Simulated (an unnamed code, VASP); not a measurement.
One calculation of KC, two programs

Contents of INCAR:

```
  PREC = Accurate
  ENCUT = 600
  EDIFF = 1E-6
  ISMEAR = -1
  SIGMA = 0.1
  LREAL = False
  LASPH = True
  NELM = 120
  ALGO = Normal
  ISIF = 2
  LWAVE = False
  LCHARG = False
  GGA = PE
  NBANDS = 14
  GGA_COMPAT = False
```

KPOINTS

```
Automatic mesh
0
Gamma
  6 6 6
```

The input POSCAR:

```
KC
1.0
    0.0000000000      2.7674250000      2.7674250000
    2.7674250000      0.0000000000      2.7674250000
    2.7674250000      2.7674250000      0.0000000000
K C
1 1
Direct
    0.0000000000      0.0000000000      0.0000000000
    0.2500000000      0.2500000000      0.2500000000
```

Input for the unnamed code:

```yaml
crystal:
  lattice:
    - [0.0, 2.767425, 2.767425]
    - [2.767425, 0.0, 2.767425]
    - [2.767425, 2.767425, 0.0]
  atoms:
    - { symbol: K, position: [0.0, 0.0, 0.0] }
    - { symbol: C, position: [0.25, 0.25, 0.25] }
  symmetry: { tolerance: 0.0003 }
kpoints:
  mp_grid: { grid: [6, 6, 6], shift: [0, 0, 0] }
magnetization:
  spin_polarized: false
scf:
  occupations: { method: fermi_dirac }
hamiltonian:
  pseudopotentials: { kind: paw }
  xc: pbe
basis:
  ecutwfc: 420
output:
  forces: true
  stress: true
  eigenvalues: true
  write_density: true
  write_potential: true
  elf: true
  volumetric_format: npy
accuracy: high
```

Alike in both runs: task single point; functional PBE; k mesh 6 × 6 × 6; no spin polarisation.

```csv
,VASP,unnamed code
version,VASP 6.6.1,unnamed code
potentials or method,"VASP PAW PBE potentials, release 64 (K_sv, C), cutoff 600 eV",PAW plane waves
occupations,"fermi-dirac, width 0.1 eV",fermi-dirac
valence electrons in the cell,13,13
```

|  | VASP | unnamed code | unnamed code less VASP |
| --- | --- | --- | --- |
| gap on the k mesh at the Fermi level (eV) | none | none | - |
| pressure (GPa) | 16.0 | 15.6 | -0.40 |

A gap of «none» marks a metal or a gap that the smearing closes.

Run times:

- unnamed code: 1.6 s of wall time on 1 thread of an Arm Neoverse V2, started by `dft run input.yaml --threads 1 --pin off --max-ram 2560MiB --backend cpu --events-out ev --progress --plain --runs-dir out`.

Each run was timed once on a shared host, so it is rough. A time includes anything else that the run computed. The unnamed code was a development build.
